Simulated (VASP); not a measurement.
# Ti6ZnO16 (a cell with a defect): single point with PBE

Ti6ZnO16 (a cell with a defect):

```
Ti O Zn
1.0
     4.64354    4.64354    0.00000
    -4.64354    4.64354    0.00000
     0.00000    0.00000    5.92737
Ti O Zn
6 16 1
Direct
  0.95875 0.47949 0.04169
  0.50170 0.98336 0.04148
  0.99305 0.02532 0.29390
  0.04095 0.50025 0.53150
  0.49612 0.03608 0.56696
  0.00670 0.95487 0.79476
  0.17632 0.49954 0.24018
  0.70983 0.03755 0.24634
  0.99603 0.18629 0.97867
  0.52171 0.71993 0.98456
  0.98110 0.78721 0.02665
  0.53089 0.22683 0.85751
  0.28887 0.01870 0.23642
  0.78873 0.46909 0.25626
  0.20771 0.52321 0.75935
  0.72942 0.96542 0.72095
  0.01651 0.20267 0.51824
  0.49028 0.76361 0.47698
  0.00740 0.80236 0.47565
  0.44322 0.30479 0.47884
  0.28461 0.96537 0.76393
  0.81918 0.51594 0.73220
  0.51500 0.52816 0.71211
```

- Program: VASP 6.6.1
- Task: single point
- Functional: PBE
- Potentials or basis: VASP PAW PBE potentials, release 64 (Ti_sv, O, Zn)
- Cutoff: 520 eV
- k mesh: 1 × 1 × 1
- Occupations: fermi-dirac, width 0.01 eV
- Spin: no spin polarisation

```yaml
Largest_force: 0.185 eV/Å
```

Forces in eV/Å, atoms in the order of the input:
```
Ti   0.057  0.079 -0.158
Ti  -0.030  0.045  0.008
Ti   0.022 -0.002 -0.076
Ti  -0.053 -0.048 -0.064
Ti  -0.008  0.010 -0.039
Ti  -0.025  0.015 -0.069
O    0.049  0.045  0.007
O   -0.014  0.004  0.020
O   -0.015  0.007  0.006
O    0.062 -0.047  0.001
O    0.030 -0.044  0.051
O   -0.008  0.017  0.000
O   -0.036 -0.013  0.026
O   -0.082 -0.098  0.133
O    0.020  0.030  0.081
O    0.017  0.016  0.020
O   -0.024  0.037  0.069
O    0.012 -0.022 -0.045
O    0.032 -0.035  0.036
O   -0.032  0.009 -0.050
O    0.008 -0.013  0.030
O    0.006  0.006  0.005
Zn   0.011  0.004  0.008
```

Levels at points of the mesh, in eV from the Fermi level:
| k point | band 90 | band 91 | band 92 | band 93 | band 94 | band 95 |
| --- | --- | --- | --- | --- | --- | --- |
| (0.00, 0.00, 0.00) | -0.41 | -0.27 | -0.05 | 0.05 | 2.52 | 2.68 |

Run time: 76 s on 1 thread of Intel(R) Xeon(R) Processor (Emerald Rapids), on a shared host, peak memory 0.32 GiB.

Caveat: the k points lie up to 1.06 Å⁻¹ apart, too coarse for converged energies, forces and pressures; the cell carries a net charge on a neutralising background, which shifts energy and pressure; the cell is charged against a uniform background, so pressure and absolute levels hang on convention.
